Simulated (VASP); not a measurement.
Set up this calculation in VASP 6.6.1, as the native input.

| Quantity | Value |
| --- | --- |
| Task | single point |
| Functional | PBEsol |
| Dispersion | D3(BJ) |
| Potentials or basis | VASP PAW PBE potentials, release 64 (I, Mg) |
| Cutoff | 520 eV |
| k mesh | 12 × 12 × 1 |
| Occupations | gaussian, width 0.03 eV |
| Spin | no spin polarisation |
| Dipole correction | yes |
| Further INCAR settings | ALGO = Normal; EDIFF = 1e-06; NBANDS = 15; NELMDL = -8 |

The structure of MgI2 lies in POSCAR:

```
MgI2
1.0
    4.0703504463      0.0000000000      0.0000000000
   -2.0351752231      3.5250268888      0.0000000000
    0.0000000000      0.0000000000     30.5999999982
I Mg
2 1
Direct
    0.3333333333      0.6666666667      0.2294190513
    0.6666666667      0.3333333333      0.3392083998
    0.0000000000      0.0000000000      0.2843137255
```

One way to write it, as run:

INCAR

```
ALGO     = Normal         # electronic algorithm
DIPOL    = 0.5 0.5 0.284
EDIFF    = 1E-6           # SCF threshold, eV
ENCUT    = 520            # plane-wave cutoff, eV
GGA      = PS             # functional
GGA_COMPAT= F            
IDIPOL   = 3            
ISIF     = 2              # what is computed and relaxed
ISMEAR   = 0              # smearing method
IVDW     = 12             # dispersion correction
LASPH    = T              # aspherical terms in the spheres
LCHARG   = F              # write CHGCAR
LDIPOL   = T            
LREAL    = F              # projectors in reciprocal space
LWAVE    = F              # write WAVECAR
NBANDS   = 15             # bands
NELM     = 120            # most SCF steps
NELMDL   = -8           
PREC     = Accurate       # precision mode
SIGMA    = 0.03           # smearing width, eV
```

KPOINTS

```
k-points
0
Gamma
  12 12 1
```

Potentials or basis: VASP PAW PBE potentials, release 64 (I, Mg).

Launch:

```bash
$ cat potpaw_PBE.64/I/POTCAR potpaw_PBE.64/Mg/POTCAR > POTCAR
$ mpirun -np 1 vasp_std > vasp.out
```

It gave:

```
Band gap on the k mesh     : 3.57 eV (least direct gap 4.11 eV)
Dispersion energy per atom : -0.200 eV
```

Caveat: spin-orbit coupling is left out, which moves the levels of the heavy elements.

It took 3.5 min on 1 thread of Intel(R) Xeon(R) Processor (Emerald Rapids) (shared host), peak memory 0.58 GiB.
